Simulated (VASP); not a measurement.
# W (Im-3m) in VASP: single point with LDA

Aim: the single point of W with LDA.

Program: VASP 6.6.1. These are calculated values, not measurements. Logs are shortened: lines on timing, memory, paths and dates and some standing lists are left out, and cuts for length are marked.

## (1) The cell of the first run

It takes space group Im-3m (No. 229, cubic). Conventional cell: a = 3.170 Å, b = 3.170 Å, c = 3.170 Å, α = 90.00°, β = 90.00°, γ = 90.00°. W (site symmetry m-3m) has 14 W at 2.75 to 3.17 Å within 3.6 Å.

## (2) Single point, LDA

INCAR reads:

```
SYSTEM = W
PREC = Accurate ; ENCUT = 500
EDIFF = 1E-6 ; ISMEAR = -1
SIGMA = 0.1 ; LREAL = .False.
LASPH = .True. ; NELM = 120
ALGO = Normal ; ISIF = 2
LWAVE = .False. ; LCHARG = .False.
GGA = CA ; NBANDS = 13
GGA_COMPAT = .False.
```

KPOINTS reads:

```
regular mesh
0
Gamma
  10 10 10
  0 0 0
```

POSCAR reads:

```
W
1.0
   -1.5851580000      1.5851580000      1.5851580000
    1.5851580000     -1.5851580000      1.5851580000
    1.5851580000      1.5851580000     -1.5851580000
W
1
Direct
    0.0000000000      0.0000000000      0.0000000000
```

Potentials or basis: VASP PAW LDA potentials, release 64 (W_sv).

Command:

```console
cat potpaw_LDA.64/W_sv/POTCAR > POTCAR
mpirun -np 1 vasp_std > vasp.out
```

OUTCAR:

```text
SYSTEM = W
   PREC = Accurate
   ENCUT = 500
   EDIFF = 1E-6
   ISMEAR = -1
   LREAL = .False.
   LASPH = .True.
   NELM = 120
   ISIF = 2
   GGA = CA

 ion  position               nearest neighbor table
   1  0.000  0.000  0.000-

  LATTYP: Found a body centered cubic cell.
 ALAT       =     3.1703160000

  Lattice vectors:

 A1 = (  -1.5851580000,   1.5851580000,   1.5851580000)
 A2 = (   1.5851580000,  -1.5851580000,   1.5851580000)
 A3 = (   1.5851580000,   1.5851580000,  -1.5851580000)

Analysis of symmetry for initial positions (statically):
=====================================================================
 Subroutine PRICEL returns:
 Original cell was already a primitive cell.

 Routine SETGRP: Setting up the symmetry group for a
 body centered cubic supercell.

 Subroutine GETGRP returns: Found 48 space group operations
 (whereof 48 operations were pure point group operations)
 out of a pool of 48 trial point group operations.

The static configuration has the point symmetry O_h .

Analysis of symmetry for dynamics (positions and initial velocities):
=====================================================================
 Subroutine PRICEL returns:
 Original cell was already a primitive cell.

 Routine SETGRP: Setting up the symmetry group for a
 body centered cubic supercell.

 Subroutine GETGRP returns: Found 48 space group operations
 (whereof 48 operations were pure point group operations)
 out of a pool of 48 trial point group operations.

The dynamic configuration has the point symmetry O_h .

 Subroutine INISYM returns: Found 48 space group operations
 (whereof 48 operations are pure point group operations),
 and found     1 'primitive' translations

----------------------------------------------------------------------------------------

                                     Primitive cell

  volume of cell :      15.9323

  direct lattice vectors                    reciprocal lattice vectors
    -1.585158000  1.585158000  1.585158000     0.000000000  0.315425970  0.315425970
     1.585158000 -1.585158000  1.585158000     0.315425970  0.000000000  0.315425970
     1.585158000  1.585158000 -1.585158000     0.315425970  0.315425970  0.000000000

  length of vectors
     2.745574194  2.745574194  2.745574194     0.446079685  0.446079685  0.446079685

  position of ions in fractional coordinates (direct lattice)
     0.000000000  0.000000000  0.000000000

  ion indices of the primitive-cell ions
   primitive index   ion index
                 1           1

----------------------------------------------------------------------------------------

 KPOINTS: regular mesh

Automatic generation of k-mesh.
 Grid dimensions read from file:
 generate k-points for:   10   10   10

 Generating k-lattice:

  Cartesian coordinates                     Fractional coordinates (reciprocal lattice)
     0.000000000  0.031542597  0.031542597     0.100000000  0.000000000  0.000000000
     0.031542597  0.000000000  0.031542597     0.000000000  0.100000000  0.000000000
     0.031542597  0.031542597  0.000000000     0.000000000  0.000000000  0.100000000

  Length of vectors
     0.044607968  0.044607968  0.044607968

  Shift w.r.t. Gamma in fractional coordinates (k-lattice)
     0.000000000  0.000000000  0.000000000

 Subroutine IBZKPT returns following result:
 ===========================================

 Found     47 irreducible k-points:

 Following reciprocal coordinates:
            Coordinates               Weight
  0.000000  0.000000  0.000000      1.000000
  0.100000  0.000000  0.000000     12.000000
  0.200000  0.000000  0.000000     12.000000
  0.300000  0.000000  0.000000     12.000000
  0.400000  0.000000  0.000000     12.000000
  0.500000  0.000000  0.000000      6.000000
[... 16 lines left out ...]
  0.300000  0.300000  0.100000      8.000000
 -0.300000  0.300000  0.100000     24.000000
 [... further k-points ...]
   k-points           NKPTS =     47   k-points in BZ     NKDIM =     47   number of bands    NBANDS=     13
   number of dos      NEDOS =    301   number of ions     NIONS =      1
   total plane-waves  NPLWV =   8000
   dimension x,y,z NGX =    20 NGY =   20 NGZ =   20
   dimension x,y,z NGXF=    40 NGYF=   40 NGZF=   40
   ions per type =               1
   NGX,Y,Z   is equivalent  to a cutoff of  12.11, 12.11, 12.11 a.u.
   NGXF,Y,Z  is equivalent  to a cutoff of  24.22, 24.22, 24.22 a.u.
 SYSTEM =  W
   PREC   = accura    normal or accurate (medium, high low for compatibility)
   ISTART =      0    job   : 0-new  1-cont  2-samecut
   ICHARG =      2    charge: 1-file 2-atom 10-const
   ISPIN  =      1    spin polarized calculation?
   LNONCOLLINEAR =      F non collinear calculations
   LSORBIT =      F    spin-orbit coupling
   LASPH  =      T    aspherical Exc in radial PAW
   ENCUT  =  500.0 eV  36.75 Ry    6.06 a.u.   5.01  5.01  5.01*2*pi/ulx,y,z
   NELM   =    120;   NELMIN=  2; NELMDL= -5     # of ELM steps
   EDIFF  = 0.1E-05   stopping-criterion for ELM
   LREAL  =      F    real-space projection
   EDIFFG = 0.1E-04   stopping-criterion for IOM
   NSW    =      0    number of steps for IOM
   IBRION =     -1    ionic relax: 0-MD 1-quasi-New 2-CG
   NFREE  =      0    steps in history (QN), initial steepest desc. (CG)
   ISIF   =      2    stress and relaxation
   ISYM   =      2    0-nonsym 1-usesym 2-fastsym
   POTIM  = 0.5000    time-step for ionic-motion
   TEBEG  =    0.0;   TEEND  =   0.0 temperature during run
   PSTRESS=    0.0 pullay stress
   NELECT =      14.0000    total number of electrons
   NUPDOWN=      -1.0000    fix difference up-down
   EMIN   =  10.00;   EMAX   =-10.00  energy-range for DOS
   EFERMI =   0.00;   METHOD = LEGACY
   ISMEAR =    -1;   SIGMA  =   0.10  broadening in eV -4-tet -1-fermi 0-gaus
   EFERMI_NEDOS =   21; number of points for ismear=-14 and -15
   IALGO  =     38    algorithm
   IMIX   =      4    mixing-type and parameters
     AMIX     =   0.40;   BMIX     =  1.00
     AMIX_MAG =   1.60;   BMIX_MAG =  1.00
  volume/ion in A,a.u.               =      15.93       107.52
  Fermi-wavevector in a.u.,A,eV,Ry     =   1.568044  2.963174 33.453495  2.458762
  Thomas-Fermi vector in A             =   2.670134
   LORBIT       =      0    0 simple, 1 ext, 2 COOP (PROOUT), +10 PAW based schemes
   GGA     = CA    functional components
   LHFCALC =     F    Hartree Fock is set to
   AEXX    =    0.0000 exact exchange contribution
   IVDW    =     0    specifies the selected vdW correction
   LEPSILON=     F    determine dielectric tensor
   LRPA    =     F    only Hartree local field effects (RPA)
 non-spin polarized calculation
  energy-cutoff  :      500.00
  volume of cell :       15.93
 maximum number of plane-waves:       418
   NGX =  9   NGY =  9   NGZ =  9

 number of electron      14.0000003 magnetization

 Free energy of the ion-electron system (eV)
  ---------------------------------------------------
  ext. energy  EPLUGINS =         0.00000000
  ---------------------------------------------------
  free energy    TOTEN  =       -14.09407990 eV

  energy without entropy =      -14.07578269  energy(sigma->0) =      -14.08493129

 E-fermi :  11.3260     XC(G=0): -13.8037

 val. band max:       11.2738921471   @ k =   0.5000   0.5000   0.2000
 cond. band min:      11.4296423170   @ k =   0.1000   0.1000   0.0000
 fundamental gap:      0.1557501699
 Fermi energy:        11.3259548865

 k-point     1 :       0.0000    0.0000    0.0000
  band No.  band energies     occupation
      1     -62.5289      2.00000
      2     -26.3432      2.00000
      3     -26.3432      2.00000
      4     -26.3432      2.00000
      5       1.7260      2.00000
      6       9.9790      2.00000
      7       9.9790      2.00000
      8       9.9790      2.00000
      9      13.4105      0.00000
     10      13.4105      0.00000
     11      25.8109      0.00000
     12      25.8109      0.00000
     13      25.8109      0.00000

 k-point     2 :       0.1000    0.0000    0.0000
  band No.  band energies     occupation
      1     -62.5161      2.00000
      2     -26.4756      2.00000
      3     -26.3846      2.00000
      4     -26.3438      2.00000
      5       2.2008      2.00000
      6       9.7001      2.00000
      7       9.9016      2.00000
      8      10.4419      1.99971
      9      13.0186      0.00000
     10      13.4183      0.00000
     11      26.1870      0.00000
     12      26.6165      0.00000
     13      26.8978      0.00000

 k-point     3 :       0.2000    0.0000    0.0000
  band No.  band energies     occupation
      1     -62.4824      2.00000
      2     -26.8119      2.00000
      3     -26.4917      2.00000
      4     -26.3456      2.00000
      5       3.4307      2.00000
      6       9.0459      2.00000
      7       9.5443      2.00000
      8      11.7801      0.02109
      9      12.6976      0.00000
     10      13.5010      0.00000
     11      26.5157      0.00000
     12      28.3602      0.00000
     13      28.8330      0.00000
[... 305 lines left out ...]
 k-point    23 :       0.3000    0.3000    0.1000
  band No.  band energies     occupation
      1     -62.3837      2.00000
      2     -27.1672      2.00000
      3     -27.1672      2.00000
      4     -26.6229      2.00000
      5       7.1145      2.00000
      6       8.7244      2.00000
      7       8.7244      2.00000
      8      14.2205      0.00000
      9      14.2205      0.00000
     10      18.6107      0.00000
     11      22.5970      0.00000
     12      22.5970      0.00000
     13      26.2286      0.00000

 k-point    24 :      -0.3000    0.3000    0.1000
  band No.  band energies     occupation
      1     -62.4300      2.00000
      2     -27.1906      2.00000
      3     -26.6672      2.00000
      4     -26.4458      2.00000
      5       5.1098      2.00000
      6       8.7981      2.00000
      7       9.1870      2.00000
      8      12.0144      0.00205
      9      13.6607      0.00000
     10      14.3982      0.00000
     11      25.0070      0.00000
     12      27.6205      0.00000
     13      31.7527      0.00000

 [... further k-points ...]

------------------------ aborting loop because EDIFF is reached ----------------------------------------

  FORCE on cell =-STRESS in cart. coord.  units (eV):
  Direction    XX          YY          ZZ          XY          YZ          ZX
  --------------------------------------------------------------------------------------
  -------------------------------------------------------------------------------------
  Total       -0.8205193     -0.8205193     -0.8205193      0.0000000      0.0000000     -0.0000000
  in kB      -82.5128715    -82.5128715    -82.5128715      0.0000000      0.0000000     -0.0000000
  external PRESSURE =     -82.5128715 kB  Pullay stress =       0.0000000 kB

 VOLUME and BASIS-vectors are now :
 -----------------------------------------------------------------------------
  energy-cutoff  :      500.00
  volume of cell :       15.93
      direct lattice vectors                 reciprocal lattice vectors
    -1.585158000  1.585158000  1.585158000     0.000000000  0.315425970  0.315425970
     1.585158000 -1.585158000  1.585158000     0.315425970  0.000000000  0.315425970
     1.585158000  1.585158000 -1.585158000     0.315425970  0.315425970  0.000000000

 POSITION                                       TOTAL-FORCE (eV/Angst)
 -----------------------------------------------------------------------------------
      0.00000      0.00000      0.00000         0.000000     -0.000000      0.000000
 -----------------------------------------------------------------------------------
    total drift:                                0.000000     -0.000000     -0.000000

  FREE ENERGIE OF THE ION-ELECTRON SYSTEM (eV)
  ---------------------------------------------------
  free  energy   TOTEN  =       -14.0940798974 eV

  energy  without entropy=      -14.0757826879  energy(sigma->0) =      -14.08493129
```

Wall time 8.5 s (1 thread of Intel Xeon (Emerald Rapids), shared host); peak memory 0.12 GiB.

What came out:

- Free energy: -14.0941 eV
- Pressure: -8.3 GPa
- Band gap on the k mesh: zero (bands 7 and 8 overlap by 6.36 eV)

Caveat: the cell stands under tension; spin-orbit coupling is left out, which moves the levels of the heavy elements.

The gap in the log of VASP goes by the Fermi energy; the results here count the filled bands.